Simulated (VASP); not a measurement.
# Cd4W (Im-3m) in VASP: further runs

Runs on Cd4W. Level: PBE. Tasks: single point, relaxation of cell and atoms.

Everything below comes from runs of VASP 6.6.1. Logs are shortened: lines on timing, memory, paths and dates and some standing lists are left out, and cuts for length are marked.

## Step 1: The cell of the first run

It takes space group Im-3m (No. 229, cubic). The conventional cell has a = 6.474 Å, b = 6.474 Å, c = 6.474 Å, α = 90.00°, β = 90.00°, γ = 90.00°. Within 3.7 Å of Cd (site symmetry -3m) lie 2 W at 2.80 Å and 6 Cd at 3.24 Å. Within 3.7 Å of W (site symmetry m-3m) lie 8 Cd at 2.80 Å.

The cell was generated, and may not be a known phase.

## Step 2: Single point, PBE

INCAR reads:

```
ALGO = Normal ; EDIFF = 1E-7
ENCUT = 520 ; GGA = PE
ISIF = 2 ; ISMEAR = 0
LASPH = T ; LCHARG = F
LREAL = F ; LWAVE = F
NBANDS = 39 ; NELM = 100
PREC = Accurate ; SIGMA = 0.1
```

KPOINTS reads:

```
k-points
0
Gamma
  8 8 8
```

POSCAR reads:

```
Cd4W
1.0
   -3.2370697430      3.2370697430      3.2370697430
    3.2370697430     -3.2370697430      3.2370697430
    3.2370697430      3.2370697430     -3.2370697430
Cd W
4 1
Direct
    0.5000000000      0.5000000000      0.5000000000
    0.5000000000      0.0000000000      0.0000000000
    0.0000000000      0.0000000000      0.5000000000
    0.0000000000      0.5000000000      0.0000000000
    0.0000000000      0.0000000000      0.0000000000
```

Potentials or basis: VASP PAW PBE potentials, release 64 (Cd, W_sv).

Run with:

```bash
$ cat potpaw_PBE.64/Cd/POTCAR potpaw_PBE.64/W_sv/POTCAR > POTCAR
$ mpirun -np 1 vasp_std > vasp.out
```

OUTCAR:

```text
EDIFF = 1E-7
   ENCUT = 520
   GGA = PE
   ISIF = 2
   ISMEAR = 0
   LASPH = T
   LREAL = F
   NELM = 100
   PREC = Accurate

 ion  position               nearest neighbor table
   1  0.500  0.500  0.500-   5 2.80   5 2.80   4 3.24   2 3.24   2 3.24   4 3.24   3 3.24   3 3.24

   2  0.500  0.000  0.000-   5 2.80   5 2.80   4 3.24   1 3.24   1 3.24   3 3.24   3 3.24   4 3.24

   3  0.000  0.000  0.500-   5 2.80   5 2.80   4 3.24   1 3.24   2 3.24   4 3.24   2 3.24   1 3.24

   4  0.000  0.500  0.000-   5 2.80   5 2.80   3 3.24   1 3.24   2 3.24   3 3.24   1 3.24   2 3.24

   5  0.000  0.000  0.000-   1 2.80   2 2.80   3 2.80   4 2.80   3 2.80   4 2.80   2 2.80   1 2.80

  LATTYP: Found a body centered cubic cell.
 ALAT       =     6.4741394860

  Lattice vectors:

 A1 = (  -3.2370697430,   3.2370697430,   3.2370697430)
 A2 = (   3.2370697430,  -3.2370697430,   3.2370697430)
 A3 = (   3.2370697430,   3.2370697430,  -3.2370697430)

Analysis of symmetry for initial positions (statically):
=====================================================================
 Subroutine PRICEL returns:
 Original cell was already a primitive cell.

 Routine SETGRP: Setting up the symmetry group for a
 body centered cubic supercell.

 Subroutine GETGRP returns: Found 48 space group operations
 (whereof 48 operations were pure point group operations)
 out of a pool of 48 trial point group operations.

The static configuration has the point symmetry O_h .

Analysis of symmetry for dynamics (positions and initial velocities):
=====================================================================
 Subroutine PRICEL returns:
 Original cell was already a primitive cell.

 Routine SETGRP: Setting up the symmetry group for a
 body centered cubic supercell.

 Subroutine GETGRP returns: Found 48 space group operations
 (whereof 48 operations were pure point group operations)
 out of a pool of 48 trial point group operations.

The dynamic configuration has the point symmetry O_h .

 Subroutine INISYM returns: Found 48 space group operations
 (whereof 48 operations are pure point group operations),
 and found     1 'primitive' translations

----------------------------------------------------------------------------------------

                                     Primitive cell
[... 96 lines left out ...]
   NELM   =    100;   NELMIN=  2; NELMDL= -5     # of ELM steps
   EDIFF  = 0.1E-06   stopping-criterion for ELM
   LREAL  =      F    real-space projection
   EDIFFG = 0.1E-05   stopping-criterion for IOM
   NSW    =      0    number of steps for IOM
   IBRION =     -1    ionic relax: 0-MD 1-quasi-New 2-CG
   NFREE  =      0    steps in history (QN), initial steepest desc. (CG)
   ISIF   =      2    stress and relaxation
   ISYM   =      2    0-nonsym 1-usesym 2-fastsym
   POTIM  = 0.5000    time-step for ionic-motion
   TEBEG  =    0.0;   TEEND  =   0.0 temperature during run
   PSTRESS=    0.0 pullay stress
   NELECT =      62.0000    total number of electrons
   NUPDOWN=      -1.0000    fix difference up-down
   EMIN   =  10.00;   EMAX   =-10.00  energy-range for DOS
   EFERMI =   0.00;   METHOD = LEGACY
   ISMEAR =     0;   SIGMA  =   0.10  broadening in eV -4-tet -1-fermi 0-gaus
   EFERMI_NEDOS =   21; number of points for ismear=-14 and -15
   IALGO  =     38    algorithm
   IMIX   =      4    mixing-type and parameters
     AMIX     =   0.40;   BMIX     =  1.00
     AMIX_MAG =   1.60;   BMIX_MAG =  1.00
  volume/ion in A,a.u.               =      27.14       183.12
  Fermi-wavevector in a.u.,A,eV,Ry     =   1.260956  2.382862 21.633407  1.590011
  Thomas-Fermi vector in A             =   2.394440
   LORBIT       =      0    0 simple, 1 ext, 2 COOP (PROOUT), +10 PAW based schemes
   GGA     = PE    functional components
   LHFCALC =     F    Hartree Fock is set to
   AEXX    =    0.0000 exact exchange contribution
   IVDW    =     0    specifies the selected vdW correction
   LEPSILON=     F    determine dielectric tensor
   LRPA    =     F    only Hartree local field effects (RPA)
 non-spin polarized calculation
 Gauss-broadening in eV      SIGMA  =   0.10
  energy-cutoff  :      520.00
  volume of cell :      135.68
 maximum number of plane-waves:      3700
 NGX is ok and might be reduce to    42

 number of electron      61.9999966 magnetization

 Free energy of the ion-electron system (eV)
  ---------------------------------------------------
  ext. energy  EPLUGINS =         0.00000000
  ---------------------------------------------------
  free energy    TOTEN  =       -11.94098011 eV

  energy without entropy =      -11.89492649  energy(sigma->0) =      -11.91795330

 E-fermi :   1.6351     XC(G=0):  -9.7719

 val. band max:        1.6198717419   @ k =   0.2500   0.2500   0.0000
 cond. band min:       1.6566614155   @ k =   0.2500   0.1250   0.1250
 fundamental gap:      0.0367896736
 Fermi energy:         1.6350952902

 k-point     1 :       0.0000    0.0000    0.0000
  band No.  band energies     occupation
      1     -71.8360      2.00000
      2     -36.0518      2.00000
      3     -36.0518      2.00000
      4     -36.0518      2.00000
      5      -7.1898      2.00000
      6      -6.9861      2.00000
[... 997 lines left out ...]
     38       6.3842      0.00000
     39       8.2030      0.00000

 [... further k-points ...]

------------------------ aborting loop because EDIFF is reached ----------------------------------------

  FORCE on cell =-STRESS in cart. coord.  units (eV):
  Direction    XX          YY          ZZ          XY          YZ          ZX
  --------------------------------------------------------------------------------------
  -------------------------------------------------------------------------------------
  Total        0.2438452      0.2438452      0.2438452      0.0000000     -0.0000000      0.0000000
  in kB        2.8794445      2.8794445      2.8794445      0.0000000     -0.0000000      0.0000000
  external PRESSURE =       2.8794445 kB  Pullay stress =       0.0000000 kB

 VOLUME and BASIS-vectors are now :
 -----------------------------------------------------------------------------
  energy-cutoff  :      520.00
  volume of cell :      135.68
      direct lattice vectors                 reciprocal lattice vectors
    -3.237069743  3.237069743  3.237069743     0.000000000  0.154460682  0.154460682
     3.237069743 -3.237069743  3.237069743     0.154460682  0.000000000  0.154460682
     3.237069743  3.237069743 -3.237069743     0.154460682  0.154460682  0.000000000

 POSITION                                       TOTAL-FORCE (eV/Angst)
 -----------------------------------------------------------------------------------
      1.61853      1.61853      1.61853         0.000000      0.000000     -0.000000
     -1.61853      1.61853      1.61853        -0.000000      0.000000      0.000000
      1.61853      1.61853     -1.61853        -0.000000     -0.000000     -0.000000
      1.61853     -1.61853      1.61853         0.000000     -0.000000      0.000000
      0.00000      0.00000      0.00000        -0.000000      0.000000     -0.000000
 -----------------------------------------------------------------------------------
    total drift:                               -0.000000     -0.000000      0.000000

  FREE ENERGIE OF THE ION-ELECTRON SYSTEM (eV)
  ---------------------------------------------------
  free  energy   TOTEN  =       -11.9409801053 eV

  energy  without entropy=      -11.8949264914  energy(sigma->0) =      -11.91795330
```

OSZICAR:

```text
N       E                     dE             d eps       ncg     rms          rms(c)
DAV:   1     0.540115550988E+03    0.54012E+03   -0.31931E+04  2270   0.158E+03
DAV:   2     0.816131792798E+01   -0.53195E+03   -0.51660E+03  2395   0.449E+02
DAV:   3    -0.121791609104E+02   -0.20340E+02   -0.19647E+02  2653   0.925E+01
DAV:   4    -0.124023845551E+02   -0.22322E+00   -0.22234E+00  2325   0.792E+00
DAV:   5    -0.124049323405E+02   -0.25478E-02   -0.25475E-02  2591   0.744E-01    0.111E+01
DAV:   6    -0.120262503337E+02    0.37868E+00   -0.77688E-01  2353   0.710E+00    0.646E+00
DAV:   7    -0.119442126061E+02    0.82038E-01   -0.23443E-01  2409   0.299E+00    0.171E+00
DAV:   8    -0.119427036608E+02    0.15089E-02   -0.26989E-02  2579   0.113E+00    0.446E-01
DAV:   9    -0.119407560177E+02    0.19476E-02   -0.64370E-03  2447   0.389E-01    0.233E-01
DAV:  10    -0.119409476431E+02   -0.19163E-03   -0.70488E-04  2360   0.172E-01    0.966E-02
DAV:  11    -0.119409813716E+02   -0.33728E-04   -0.73322E-05  2573   0.657E-02    0.131E-02
DAV:  12    -0.119409802117E+02    0.11599E-05   -0.46344E-06  2430   0.133E-02    0.289E-03
DAV:  13    -0.119409800485E+02    0.16317E-06   -0.26540E-07  1874   0.395E-03    0.120E-03
DAV:  14    -0.119409801573E+02   -0.10873E-06   -0.45412E-08  1250   0.123E-03    0.400E-04
DAV:  15    -0.119409801053E+02    0.51986E-07   -0.53273E-09  1229   0.465E-04
   1 F= -.11940980E+02 E0= -.11917953E+02  d E =-.460536E-01
```

stdout:

```text
POSCAR found type information on POSCAR CdW
 POSCAR found :  2 types and       5 ions
 scaLAPACK will be used
 LDA part: xc-table for (Slater+PW92), standard interpolation
 POSCAR, INCAR and KPOINTS ok, starting setup
 FFT: planning ... GRIDC
 FFT: planning ... GRID_SOFT
 FFT: planning ... GRID
 WAVECAR not read
 entering main loop
```

Run time: 86 s. Hardware: 1 thread of AMD EPYC 9R45 (Zen 5), shared host; peak memory 0.3 GiB.

What came out:

```
Free energy            : -11.9410 eV
Pressure               : 0.3 GPa
Band gap on the k mesh : zero (bands 31 and 32 overlap by 1.46 eV)
```

Caveat: spin-orbit coupling is left out, which moves the levels of the heavy elements.

## Step 3: Relaxation of cell and atoms, PBE

This run uses another cell than the first one, of 27.06 Å³/atom.

INCAR reads:

```
ALGO = Normal ; EDIFF = 1E-6
EDIFFG = -0.01 ; ENCUT = 600
GGA = PE ; IBRION = 2
ISIF = 3 ; ISMEAR = 0
LASPH = T ; LCHARG = F
LREAL = F ; LWAVE = F
NELM = 100 ; NSW = 100
PREC = Accurate ; SIGMA = 0.1
```

KPOINTS is that of step 2.

Edit POSCAR of step 2 so:

```diff
@@ -2,5 +2,5 @@
 1.0
-   -3.2370697430      3.2370697430      3.2370697430
-    3.2370697430     -3.2370697430      3.2370697430
-    3.2370697430      3.2370697430     -3.2370697430
+   -3.2341256691      3.2341256691      3.2341256691
+    3.2341256691     -3.2341256691      3.2341256691
+    3.2341256691      3.2341256691     -3.2341256691
 Cd W
```

Potentials or basis: VASP PAW PBE potentials, release 64 (Cd, W_sv).

Run with:

```bash
$ cat potpaw_PBE.64/Cd/POTCAR potpaw_PBE.64/W_sv/POTCAR > POTCAR
$ mpirun -np 1 vasp_std > vasp.out
```

It took 3.4 min on 1 thread of AMD EPYC 9R45 (Zen 5), shared host; peak memory 0.39 GiB.

Results (log left out):

```
Free energy                           : -11.9400 eV
Relaxed volume                        : 27.25 Å³/atom
Relaxed cell                          : a = 5.615 Å, b = 5.615 Å, c = 5.615 Å, α = 109.47°, β = 109.47°, γ = 109.47°
Space group after relaxing (to 0.1 Å) : Im-3m (No. 229)
Energy gained by relaxing             : 0.2 meV/atom
Ionic steps                           : 3
Pressure after relaxing               : 0.0 GPa
Band gap on the k mesh                : zero (bands 31 and 32 overlap by 1.45 eV)
```

Step by step:
```tsv
step	energy change (eV)	largest force (eV/Å)	pressure (GPa)	volume (Å³)
1	0.0000	0.0000	0.37	135.31
2	-0.0010	0.0000	-0.12	136.55
3	-0.0011	0.0000	-0.01	136.25
```

Final structure:
```
Cd W
1.0
    -3.24159    3.24159    3.24159
     3.24159   -3.24159    3.24159
     3.24159    3.24159   -3.24159
Cd W
4 1
Direct
  0.50000 0.50000 0.50000
  0.50000 0.00000 0.00000
  0.00000 0.00000 0.50000
  0.00000 0.50000 0.00000
  0.00000 0.00000 0.00000
```

Levels at points of the mesh, in eV from the Fermi level:
| k point | band 28 | band 29 | band 30 | band 31 | band 32 | band 33 | band 34 | band 35 |
| --- | --- | --- | --- | --- | --- | --- | --- | --- |
| (0.00, 0.00, 0.00) | -1.35 | 0.60 | 0.60 | 0.61 | 0.61 | 0.61 | 1.56 | 1.56 |
| (0.50, 0.00, 0.00) | -1.53 | -1.30 | -0.43 | 0.06 | 0.08 | 0.47 | 2.76 | 3.23 |
| (0.50, 0.50, 0.50) | -2.78 | -1.99 | -1.99 | -0.84 | -0.84 | -0.84 | 2.06 | 2.06 |

Caveat: spin-orbit coupling is left out, which moves the levels of the heavy elements.

## Step 4: Single point, PBE

This run uses another cell than the first one, of 21.59 Å³/atom.

INCAR reads:

```
SYSTEM = Cd4W
ALGO = Normal ; EDIFF = 1E-7
ENCUT = 520 ; GGA = PE
ISIF = 2 ; ISMEAR = 0
LASPH = .TRUE. ; LCHARG = .FALSE.
LREAL = .FALSE. ; LWAVE = .FALSE.
NBANDS = 39 ; NELM = 100
PREC = Accurate ; SIGMA = 0.1
```

KPOINTS reads:

```
k-points
0
G
  4 4 4
  0 0 0
```

Edit POSCAR of step 3 so:

```diff
@@ -2,5 +2,5 @@
 1.0
-   -3.2341256691      3.2341256691      3.2341256691
-    3.2341256691     -3.2341256691      3.2341256691
-    3.2341256691      3.2341256691     -3.2341256691
+   -2.9995736300      2.9995736300      2.9995736300
+    2.9995736300     -2.9995736300      2.9995736300
+    2.9995736300      2.9995736300     -2.9995736300
 Cd W
```

Run with:

```bash
$ cat potpaw_PBE.64/Cd/POTCAR potpaw_PBE.64/W_sv/POTCAR > POTCAR
$ mpirun -np 1 vasp_std > vasp.out
```

Wall time 19 s (1 thread of AMD EPYC 9R45 (Zen 5), shared host); peak memory 0.21 GiB.

Results (log left out):

```
Free energy            : -10.3010 eV
Pressure               : 22.0 GPa
Band gap on the k mesh : zero (bands 31 and 32 overlap by 1.92 eV)
```

Levels at points of the mesh, in eV from the Fermi level:
```
           k point  band 29  band 30  band 31  band 32  band 33  band 34
(0.00, 0.00, 0.00)     0.71     0.71     0.71     0.83     0.83     1.34
(0.50, 0.00, 0.00)    -1.08    -0.53     0.01     0.13     0.36     3.36
(0.50, 0.50, 0.50)    -2.75    -2.75    -1.20    -1.20    -1.20     2.30
```

Caveat: the k points lie up to 0.37 Å⁻¹ apart, too coarse for converged energies and pressures of a metal; spin-orbit coupling is left out, which moves the levels of the heavy elements.

## Step 5: Summary

| task | cell | k mesh | cutoff (eV) | gap on the mesh (eV) | pressure (GPa) |
| --- | --- | --- | --- | --- | --- |
| single point | a = 5.607 Å, angles 109.5°, 5 atoms | 8 × 8 × 8 | 520 | none | 0.3 |
| relaxation of cell and atoms | relaxed from a = 5.602 Å, angles 109.5°, 5 atoms | 8 × 8 × 8 | 600 | none | 0.0 |
| single point | a = 5.195 Å, angles 109.5°, 5 atoms | 4 × 4 × 4 | 520 | none | 22.0 |

Alike in all rows: level PBE; potentials or basis VASP PAW PBE potentials, release 64 (Cd, W_sv); no spin polarisation; smearing gaussian 0.1 eV.

Caveats: some runs use coarse meshes; spin-orbit coupling is left out, which moves the levels of the heavy elements.

Absolute energies hang on the potentials; compare differences alone.

The gap in the log of VASP goes by the Fermi energy; the results here count the filled bands.